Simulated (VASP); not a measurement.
Set up this calculation in VASP 6.6.1, as the native input.

```yaml
Task: single point
Functional: PBEsol
Potentials_or_basis: VASP PAW PBE potentials, release 64 (S, W_sv, Se)
Cutoff: 400 eV
k_mesh: 12 × 12 × 1
Occupations: gaussian, width 0.04 eV
Spin: no spin polarisation
Dipole_correction: yes
Further_INCAR_settings: ALGO = Normal; EDIFF = 1e-06; NBANDS = 20; NELMDL = -8
```

The structure of WSeS lies in POSCAR:

```
WSeS
1.0
    3.2175800203      0.0000000000      0.0000000000
   -1.6087900101      2.7865060363      0.0000000000
    0.0000000000      0.0000000000     21.4000000000
S W Se
1 1 1
Direct
    0.6666666667      0.3333333333      0.3438885543
    0.3333333333      0.6666666667      0.4156466440
    0.6666666667      0.3333333333      0.4952831078
```

These files were run (other wordings do the same):

INCAR

```
ALGO = Normal
DIPOL = 0.5 0.5 0.418
EDIFF = 1E-6
ENCUT = 400
GGA = PS
GGA_COMPAT = False
IDIPOL = 3
ISIF = 2
ISMEAR = 0
LASPH = True
LCHARG = False
LDIPOL = True
LREAL = False
LWAVE = False
NBANDS = 20
NELM = 120
NELMDL = -8
PREC = Accurate
SIGMA = 0.04
```

KPOINTS

```
k-points
0
Gamma
  12 12 1
```

Potentials or basis: VASP PAW PBE potentials, release 64 (S, W_sv, Se).

Command:

```sh
$ cat potpaw_PBE.64/S/POTCAR potpaw_PBE.64/W_sv/POTCAR potpaw_PBE.64/Se/POTCAR > POTCAR
$ mpirun -np 1 vasp_std > vasp.out
```

Results of the run:

```yaml
Largest_force: 0.105 eV/Å
Band_gap_on_the_k_mesh: 1.79 eV
```

Caveat: the PAW data sets were made with another functional, which shifts forces and pressure a little; spin-orbit coupling is left out, which moves the levels of the heavy elements.

Run time: 62 s on 1 thread of Intel Xeon 8481C, on a shared host, peak memory 0.28 GiB.
